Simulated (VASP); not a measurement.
BaO: electric field gradients with LDA

BaO:

```
Ba O
1.0
     0.00000    2.71283    2.71283
     2.71283    0.00000    2.71283
     2.71283    2.71283    0.00000
Ba O
1 1
Direct
  0.00000 0.00000 0.00000
  0.50000 0.50000 0.50000
```

This cell differs from its parent crystal: volume scaled by 0.96.

```yaml
Program: VASP 6.6.1
Task: electric field gradients
Functional: LDA
Potentials_or_basis: VASP PAW LDA potentials, release 64 (Ba_sv, O)
Cutoff: 520 eV
k_mesh: 8 × 8 × 8
Occupations: fermi-dirac, width 0.02 eV
Spin: no spin polarisation
Dipole_correction: no
Further_INCAR_settings: ALGO = Normal; EDIFF = 1e-08; NBANDS = 15
```

* Pressure: 2.7 GPa
* Band gap on the k mesh: 1.58 eV, direct

Levels at points of the mesh, in eV from the valence-band top:
| k point | band 4 | band 5 | band 6 | band 7 | band 8 | band 9 | band 10 | band 11 | band 12 | band 13 |
| --- | --- | --- | --- | --- | --- | --- | --- | --- | --- | --- |
| (0.00, 0.00, 0.00) | -10.17 | -10.17 | -0.54 | -0.54 | -0.54 | 3.58 | 4.54 | 4.54 | 4.54 | 7.01 |
| (0.50, 0.00, 0.00) | -10.31 | -10.31 | -2.35 | -1.83 | -1.83 | 4.86 | 7.29 | 7.29 | 8.27 | 11.00 |
| (0.50, 0.50, 0.00) | -10.90 | -10.90 | -0.27 | -0.27 | 0.00 | 1.58 | 6.18 | 9.18 | 9.53 | 10.17 |

Run time: 46 s on 1 thread of Intel Xeon 8259CL (shared host), peak memory 0.16 GiB.

Caveat: without QUAD_EFG the Cq values of the log hold for a quadrupole moment of 1 mb, not for the nuclei; spin-orbit coupling is left out, which moves the levels of the heavy elements. A k mesh can miss the band edges.
